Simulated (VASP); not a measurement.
# Si4S (P1) in VASP: single point with PBE

Aim: the single point of Si4S with PBE.

Program: VASP 6.6.1. These are calculated values, not measurements. Logs are shortened: lines on timing, memory, paths and dates and some standing lists are left out, and cuts for length are marked.

**1. The cell of the first run**

The typed cell holds 5 atoms: a = 3.870 Å, b = 3.894 Å, c = 8.196 Å, α = 76.47°, β = 76.52°, γ = 60.65°.

**2. Single point, PBE**

Contents of INCAR:

```
PREC = Accurate
ENCUT = 500
EDIFF = 1E-6
ISMEAR = 0
SIGMA = 0.1
LREAL = F
LASPH = T
NELM = 120
ALGO = Normal
ISIF = 2
LWAVE = F
LCHARG = F
GGA = PE
NBANDS = 19
GGA_COMPAT = F
```

Contents of KPOINTS:

```
regular mesh
0
Gamma
  6 6 2
```

Contents of POSCAR:

```
Si4S
1.0
    3.8695697939      0.0000000000      0.0000000000
    1.9087285628      3.3937399098      0.0000000000
    1.9105319604      1.1251933554      7.8901330294
Si S
4 1
Direct
    0.9078066908      0.2686755795      0.5149042062
    0.7367421787      0.1010171163      0.0198138149
    0.3704185771      0.7318533692      0.1167931163
    0.2706390788      0.6378796573      0.4172996816
    0.0573934744      0.1705742778      0.7681891810
```

Potentials or basis: VASP PAW PBE potentials, release 64 (Si, S).

The run is started by

```console
$ cat potpaw_PBE.64/Si/POTCAR potpaw_PBE.64/S/POTCAR > POTCAR
$ mpirun -np 1 vasp_std > vasp.out
```

OUTCAR:

```text
PREC = Accurate
   ENCUT = 500
   EDIFF = 1E-6
   ISMEAR = 0
   LREAL = F
   LASPH = T
   NELM = 120
   ISIF = 2
   GGA = PE

 ion  position               nearest neighbor table
   1  0.908  0.269  0.515-   5 2.18   4 2.37   4 2.38   4 2.39
   2  0.737  0.101  0.020-   5 2.18   3 2.37   3 2.38   3 2.38
   3  0.370  0.732  0.117-   4 2.37   2 2.37   2 2.38   2 2.38
   4  0.271  0.638  0.417-   1 2.37   3 2.37   1 2.38   1 2.39
   5  0.057  0.171  0.768-   2 2.18   1 2.18

  LATTYP: Found a triclinic cell.
 ALAT       =     3.9194857965
 B/A-ratio  =     0.9872646553
 C/A-ratio  =     2.0946066756
 COS(alpha) =     0.0002196645
 COS(beta)  =     0.2393674038
 COS(gamma) =     0.5002802237

  Lattice vectors:

 A1 = (   1.9608412311,  -3.3937399098,   0.0000000000)
 A2 = (   3.8695697939,   0.0000000000,   0.0000000000)
 A3 = (   0.0018033976,  -2.2685465544,   7.8901330294)

Analysis of symmetry for initial positions (statically):
=====================================================================
 Subroutine PRICEL returns:
 Original cell was already a primitive cell.

 Routine SETGRP: Setting up the symmetry group for a
 triclinic supercell.

 Subroutine GETGRP returns: Found  1 space group operations
 (whereof  1 operations were pure point group operations)
 out of a pool of  2 trial point group operations.

The static configuration has the point symmetry C_1 .

Analysis of symmetry for dynamics (positions and initial velocities):
=====================================================================
 Subroutine PRICEL returns:
 Original cell was already a primitive cell.

 Routine SETGRP: Setting up the symmetry group for a
 triclinic supercell.

 Subroutine GETGRP returns: Found  1 space group operations
 (whereof  1 operations were pure point group operations)
 out of a pool of  2 trial point group operations.

The dynamic configuration has the point symmetry C_1 .

 Subroutine INISYM returns: Found  1 space group operations
 (whereof  1 operations are pure point group operations),
 and found     1 'primitive' translations

----------------------------------------------------------------------------------------

                                     Primitive cell

  volume of cell :     103.6157

  direct lattice vectors                    reciprocal lattice vectors
     3.869569794  0.000000000  0.000000000     0.258426661 -0.145345949 -0.041848483
     1.908728563  3.393739910  0.000000000     0.000000000  0.294660176 -0.042020796
     1.910531960  1.125193355  7.890133029     0.000000000  0.000000000  0.126740575

  length of vectors
     3.869569794  3.893676322  8.195754491     0.299434600  0.297641339  0.126740575

  position of ions in fractional coordinates (direct lattice)
     0.907806691  0.268675579  0.514904206
     0.736742179  0.101017116  0.019813815
     0.370418577  0.731853369  0.116793116
     0.270639079  0.637879657  0.417299682
     0.057393474  0.170574278  0.768189181

  ion indices of the primitive-cell ions
   primitive index   ion index
                 1           1
                 2           2
                 3           3
                 4           4
                 5           5

----------------------------------------------------------------------------------------

 KPOINTS: regular mesh

Automatic generation of k-mesh.
 Grid dimensions read from file:
 generate k-points for:    6    6    2

 Generating k-lattice:

  Cartesian coordinates                     Fractional coordinates (reciprocal lattice)
     0.043071110 -0.024224325 -0.006974747     0.166666667  0.000000000  0.000000000
     0.000000000  0.049110029 -0.007003466     0.000000000  0.166666667  0.000000000
     0.000000000  0.000000000  0.063370288     0.000000000  0.000000000  0.500000000

  Length of vectors
     0.049905767  0.049606890  0.063370288

  Shift w.r.t. Gamma in fractional coordinates (k-lattice)
     0.000000000  0.000000000  0.000000000

 Subroutine IBZKPT returns following result:
 ===========================================

 Found     40 irreducible k-points:

 Following reciprocal coordinates:
            Coordinates               Weight
  0.000000  0.000000  0.000000      1.000000
  0.166667  0.000000 -0.000000      2.000000
  0.333333 -0.000000 -0.000000      2.000000
  0.500000  0.000000  0.000000      1.000000
  0.000000  0.166667  0.000000      2.000000
  0.166667  0.166667  0.000000      2.000000
[... 16 lines left out ...]
  0.333333 -0.000000  0.500000      2.000000
  0.500000  0.000000  0.500000      1.000000
 [... further k-points ...]
   k-points           NKPTS =     40   k-points in BZ     NKDIM =     40   number of bands    NBANDS=     19
   number of dos      NEDOS =    301   number of ions     NIONS =      5
   total plane-waves  NPLWV =  47040
   dimension x,y,z NGX =    28 NGY =   28 NGZ =   60
   dimension x,y,z NGXF=    56 NGYF=   56 NGZF=  120
   ions per type =               4   1
   NGX,Y,Z   is equivalent  to a cutoff of  12.03, 11.95, 12.17 a.u.
   NGXF,Y,Z  is equivalent  to a cutoff of  24.06, 23.91, 24.34 a.u.
 SYSTEM =  unknown system
   PREC   = accura    normal or accurate (medium, high low for compatibility)
   ISTART =      0    job   : 0-new  1-cont  2-samecut
   ICHARG =      2    charge: 1-file 2-atom 10-const
   ISPIN  =      1    spin polarized calculation?
   LNONCOLLINEAR =      F non collinear calculations
   LSORBIT =      F    spin-orbit coupling
   LASPH  =      T    aspherical Exc in radial PAW
   ENCUT  =  500.0 eV  36.75 Ry    6.06 a.u.   7.06  7.10 14.94*2*pi/ulx,y,z
   NELM   =    120;   NELMIN=  2; NELMDL= -5     # of ELM steps
   EDIFF  = 0.1E-05   stopping-criterion for ELM
   LREAL  =      F    real-space projection
   EDIFFG = 0.1E-04   stopping-criterion for IOM
   NSW    =      0    number of steps for IOM
   IBRION =     -1    ionic relax: 0-MD 1-quasi-New 2-CG
   NFREE  =      0    steps in history (QN), initial steepest desc. (CG)
   ISIF   =      2    stress and relaxation
   ISYM   =      2    0-nonsym 1-usesym 2-fastsym
   POTIM  = 0.5000    time-step for ionic-motion
   TEBEG  =    0.0;   TEEND  =   0.0 temperature during run
   PSTRESS=    0.0 pullay stress
   NELECT =      22.0000    total number of electrons
   NUPDOWN=      -1.0000    fix difference up-down
   EMIN   =  10.00;   EMAX   =-10.00  energy-range for DOS
   EFERMI =   0.00;   METHOD = LEGACY
   ISMEAR =     0;   SIGMA  =   0.10  broadening in eV -4-tet -1-fermi 0-gaus
   EFERMI_NEDOS =   21; number of points for ismear=-14 and -15
   IALGO  =     38    algorithm
   IMIX   =      4    mixing-type and parameters
     AMIX     =   0.40;   BMIX     =  1.00
     AMIX_MAG =   1.60;   BMIX_MAG =  1.00
  volume/ion in A,a.u.               =      20.72       139.85
  Fermi-wavevector in a.u.,A,eV,Ry     =   0.976654  1.845608 12.977947  0.953852
  Thomas-Fermi vector in A             =   2.107289
   LORBIT       =      0    0 simple, 1 ext, 2 COOP (PROOUT), +10 PAW based schemes
   GGA     = PE    functional components
   LHFCALC =     F    Hartree Fock is set to
   AEXX    =    0.0000 exact exchange contribution
   IVDW    =     0    specifies the selected vdW correction
   LEPSILON=     F    determine dielectric tensor
   LRPA    =     F    only Hartree local field effects (RPA)
 non-spin polarized calculation
 Gauss-broadening in eV      SIGMA  =   0.10
  energy-cutoff  :      500.00
  volume of cell :      103.62
 maximum number of plane-waves:      2648
   NGX = 15   NGY = 15   NGZ = 29

 number of electron      22.0000000 magnetization

 Free energy of the ion-electron system (eV)
  ---------------------------------------------------
  ext. energy  EPLUGINS =         0.00000000
  ---------------------------------------------------
  free energy    TOTEN  =       -26.09838473 eV

  energy without entropy =      -26.09838441  energy(sigma->0) =      -26.09838457

 E-fermi :   5.7618     XC(G=0):  -9.2722

 val. band max:        5.4701274548   @ k =   0.0000   0.0000   0.5000
 cond. band min:       6.0541389303   @ k =   0.0000   0.5000   0.0000
 fundamental gap:      0.5840114754
 Fermi energy:         5.7617660263

 k-point     1 :       0.0000    0.0000    0.0000
  band No.  band energies     occupation
      1      -8.6876      2.00000
      2      -5.4869      2.00000
      3      -5.4491      2.00000
      4       0.1912      2.00000
      5       1.0360      2.00000
      6       3.0827      2.00000
[... 11 lines left out ...]
     18       9.7081      0.00000
     19      10.2695      0.00000

 k-point     2 :       0.1667    0.0000   -0.0000
  band No.  band energies     occupation
      1      -8.5447      2.00000
      2      -5.3672      2.00000
      3      -5.0213      2.00000
      4      -0.0134      2.00000
      5       0.8080      2.00000
      6       2.1075      2.00000
[... 11 lines left out ...]
     18       9.7265      0.00000
     19      10.2100      0.00000

 k-point     3 :       0.3333   -0.0000   -0.0000
  band No.  band energies     occupation
      1      -8.2311      2.00000
      2      -4.7783      2.00000
      3      -4.0677      2.00000
      4      -1.1166      2.00000
      5      -0.4626      2.00000
      6       1.0107      2.00000
[... 11 lines left out ...]
     18      11.6545      0.00000
     19      11.9743      0.00000

 k-point     4 :       0.5000    0.0000    0.0000
  band No.  band energies     occupation
      1      -8.0570      2.00000
      2      -4.2279      2.00000
      3      -3.0128      2.00000
      4      -2.3437      2.00000
      5      -1.5246      2.00000
      6       0.6332      2.00000
[... 407 lines left out ...]
     18       9.6521      0.00000
     19      10.5133      0.00000

 k-point    23 :       0.3333   -0.0000    0.5000
  band No.  band energies     occupation
      1      -8.2158      2.00000
      2      -5.1570      2.00000
      3      -3.3462      2.00000
      4      -1.6924      2.00000
      5      -0.0819      2.00000
      6       0.5306      2.00000
[... 11 lines left out ...]
     18      11.3842      0.00000
     19      11.6393      0.00000

 k-point    24 :       0.5000    0.0000    0.5000
  band No.  band energies     occupation
      1      -8.0539      2.00000
      2      -4.0486      2.00000
      3      -3.6396      2.00000
      4      -1.8809      2.00000
      5      -1.1284      2.00000
      6       0.3805      2.00000
[... 11 lines left out ...]
     18      11.2512      0.00000
     19      11.8910      0.00000

 [... further k-points ...]
[... 5 lines left out ...]
  --------------------------------------------------------------------------------------
  -------------------------------------------------------------------------------------
  Total        0.0395514     -0.1809103      0.0120410      0.2975249     -0.0417059     -0.0215721
  in kB        0.6115715     -2.7973589      0.1861865      4.6005349     -0.6448850     -0.3335626
  external PRESSURE =      -0.6665336 kB  Pullay stress =       0.0000000 kB

 VOLUME and BASIS-vectors are now :
 -----------------------------------------------------------------------------
  energy-cutoff  :      500.00
  volume of cell :      103.62
      direct lattice vectors                 reciprocal lattice vectors
     3.869569794  0.000000000  0.000000000     0.258426661 -0.145345949 -0.041848483
     1.908728563  3.393739910  0.000000000     0.000000000  0.294660176 -0.042020796
     1.910531960  1.125193355  7.890133029     0.000000000  0.000000000  0.126740575

 POSITION                                       TOTAL-FORCE (eV/Angst)
 -----------------------------------------------------------------------------------
      5.00939      1.49118      4.06266         0.012046     -0.018276      0.013762
      3.08154      0.36512      0.15633         0.023464     -0.018479     -0.036388
      3.05341      2.61513      0.92151         0.013965      0.014889      0.015584
      3.06206      2.63434      3.29255         0.000370      0.013012      0.000057
      2.01532      1.44325      6.06111        -0.049845      0.008855      0.006985
 -----------------------------------------------------------------------------------
    total drift:                                0.000154     -0.000074     -0.000104

  FREE ENERGIE OF THE ION-ELECTRON SYSTEM (eV)
  ---------------------------------------------------
  free  energy   TOTEN  =       -26.0983847278 eV

  energy  without entropy=      -26.0983844092  energy(sigma->0) =      -26.09838457
```

Run time: 52 s. Hardware: 1 thread of Intel Xeon 8481C, shared host; peak memory 0.23 GiB.

Results:

| Quantity | Value |
| --- | --- |
| Free energy | -26.0984 eV |
| Pressure | -0.1 GPa |
| Largest force | 0.051 eV/Å |
| Band gap on the k mesh | 0.58 eV (least direct gap 1.03 eV) |

Forces on the atoms (eV/Å):
```
Si   0.012 -0.018  0.014
Si   0.023 -0.018 -0.036
Si   0.014  0.015  0.016
Si   0.000  0.013  0.000
S   -0.050  0.009  0.007
```

Levels at points of the mesh, in eV from the valence-band top:
| k point | band 7 | band 8 | band 9 | band 10 | band 11 | band 12 | band 13 | band 14 | band 15 | band 16 |
| --- | --- | --- | --- | --- | --- | --- | --- | --- | --- | --- |
| (0.00, 0.00, 0.00) | -2.25 | -1.34 | -0.83 | -0.82 | -0.58 | 1.17 | 1.87 | 2.31 | 2.82 | 2.91 |
| (0.50, 0.00, 0.00) | -3.74 | -3.09 | -2.70 | -1.92 | -0.95 | 0.70 | 0.83 | 1.48 | 2.37 | 3.79 |
| (0.00, 0.50, 0.00) | -3.78 | -3.09 | -2.41 | -1.89 | -1.09 | 0.58 | 0.78 | 1.99 | 2.55 | 3.26 |
| (0.50, 0.50, 0.00) | -3.79 | -3.36 | -2.74 | -2.10 | -1.74 | 0.80 | 1.46 | 2.22 | 3.51 | 3.84 |
| (0.00, 0.00, 0.50) | -2.12 | -1.37 | -0.92 | -0.84 | 0.00 | 1.03 | 1.25 | 2.20 | 2.56 | 2.84 |
| (0.50, 0.00, 0.50) | -3.83 | -3.34 | -2.70 | -2.04 | -1.55 | 0.84 | 1.63 | 2.12 | 3.49 | 3.85 |
| (0.00, 0.50, 0.50) | -3.16 | -3.11 | -3.04 | -2.52 | -1.83 | 1.04 | 1.14 | 2.93 | 3.07 | 3.93 |
| (0.50, 0.50, 0.50) | -3.81 | -3.15 | -2.71 | -1.83 | -1.16 | 0.63 | 0.83 | 1.46 | 2.36 | 3.70 |

A k mesh can miss the band edges.
